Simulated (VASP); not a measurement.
Input of a VASP 6.6.1 run:

File INCAR:

```
SYSTEM = Si3Sn2
  PREC = Accurate
  ENCUT = 500
  EDIFF = 1E-6
  ISMEAR = 0
  SIGMA = 0.2
  LREAL = .False.
  LASPH = .True.
  NELM = 120
  ALGO = Normal
  ISIF = 2
  LWAVE = .False.
  LCHARG = .False.
  GGA = PE
  NBANDS = 51
  GGA_COMPAT = .False.
```

The input KPOINTS:

```
regular mesh
0
Gamma
  3 3 3
  0 0 0
```

The input POSCAR:

```
Si3Sn2
1.0
   -3.7528352409      3.7528352409      3.7528352409
    3.7528352409     -3.7528352409      3.7528352409
    3.7528352409      3.7528352409     -3.7528352409
Si Sn
6 4
Direct
    0.5000000000      0.2500000000      0.7500000000
    0.5000000000      0.7500000000      0.2500000000
    0.7500000000      0.5000000000      0.2500000000
    0.2500000000      0.5000000000      0.7500000000
    0.2500000000      0.7500000000      0.5000000000
    0.7500000000      0.2500000000      0.5000000000
    0.6978222575      0.6978222575      0.6978222575
    0.0000000000      0.0000000000      0.3021777425
    0.0000000000      0.3021777425      0.0000000000
    0.3021777425      0.0000000000      0.0000000000
```

Potentials or basis: VASP PAW PBE potentials, release 64 (Si, Sn_d).

Command:

```bash
$ cat potpaw_PBE.64/Si/POTCAR potpaw_PBE.64/Sn_d/POTCAR > POTCAR
$ mpirun -np 1 vasp_std > vasp.out
```

Task: What does it give for the band gap on the k mesh?

Result: Zero (bands 40 and 41 overlap by 2.57 eV).

Task: What does it give for the largest force?

Result: 0.018 eV/Å.

Task: Estimate the pressure.

Result: -0.4 GPa.

Forces in eV/Å, atoms in the order of the input:
```
Si   0.000  0.000  0.000
Si   0.000  0.000  0.000
Si   0.000  0.000  0.000
Si   0.000  0.000  0.000
Si   0.000  0.000  0.000
Si   0.000  0.000  0.000
Sn  -0.010 -0.010 -0.010
Sn   0.010  0.010 -0.010
Sn   0.010 -0.010  0.010
Sn  -0.010  0.010  0.010
```

Caveat: the k points lie up to 0.39 Å⁻¹ apart, too coarse for converged energies and pressures of a metal; spin-orbit coupling is left out, which moves the levels of the heavy elements.

The PBE single point behind this (10 atoms in its input) took 43 s of wall time on one MPI rank of Intel Xeon (Emerald Rapids). The host was shared with other jobs.
